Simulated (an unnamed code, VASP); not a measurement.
# One calculation of SnS2, two programs

```
CELL_PARAMETERS angstrom
-3.66974 0.00000 5.79992
-3.66974 0.00000 -5.79992
3.66974 -6.35618 0.00000
ATOMIC_POSITIONS crystal
Sn 0.50000 0.50000 0.50000
Sn 0.50000 0.50000 0.00000
Sn 0.00000 0.00000 0.50000
Sn 0.00000 0.00000 0.00000
S 0.29409 0.03924 0.33333
S 0.29409 0.03924 0.83333
S 0.79409 0.53924 0.33333
S 0.79409 0.53924 0.83333
S 0.70591 0.96076 0.16667
S 0.70591 0.96076 0.66667
S 0.20591 0.46076 0.16667
S 0.20591 0.46076 0.66667
```

Alike in both runs: task single point; functional PBE; dispersion D3(BJ); k mesh 6 × 6 × 6; occupations gaussian, width 0.05 eV; no spin polarisation.

|  | VASP | unnamed code |
| --- | --- | --- |
| version | VASP 6.6.1 | unnamed code |
| potentials or method | VASP PAW PBE potentials, release 64 (Sn_d, S), cutoff 500 eV | scalar-relativistic, plane waves, PAW |
| valence electrons in the cell | 104 | 104 |

|  | VASP | unnamed code | unnamed code less VASP |
| --- | --- | --- | --- |
| gap on the k mesh at the Fermi level (eV) | 1.25 | 1.24 | -0.013 |
| least direct gap on the mesh (eV) | 1.38 | 1.37 | -0.013 |
| pressure (GPa) | -0.1 | 0.0 | +0.13 |
| rms of the force components (eV/Å) | 0.004 | 0.001 | -0.0032 |

Atom by atom the forces differ by 0.003 eV/Å (rms over components).

Cost of the runs:

|  | VASP | unnamed code |
| --- | --- | --- |
| wall time | not given | 66 s |
| run on | 4 cores (one MPI rank each) | 1 thread |
| processor | Intel Xeon Platinum 8259CL (Skylake/Cascade Lake) | Intel Xeon Platinum 8259CL (Skylake/Cascade Lake) |
| launch command | `mpirun -np 4 vasp_std > vasp.out` | `dft run input.yaml --threads 1 --pin off --max-ram 2560MiB --backend cpu --events-out ev --progress --plain --runs-dir out` |

Each time is that of a single run on a host shared with other jobs, which can slow it. A run may also have computed things that aren't shown. The unnamed code was a development build. These times show the scale of the cost.
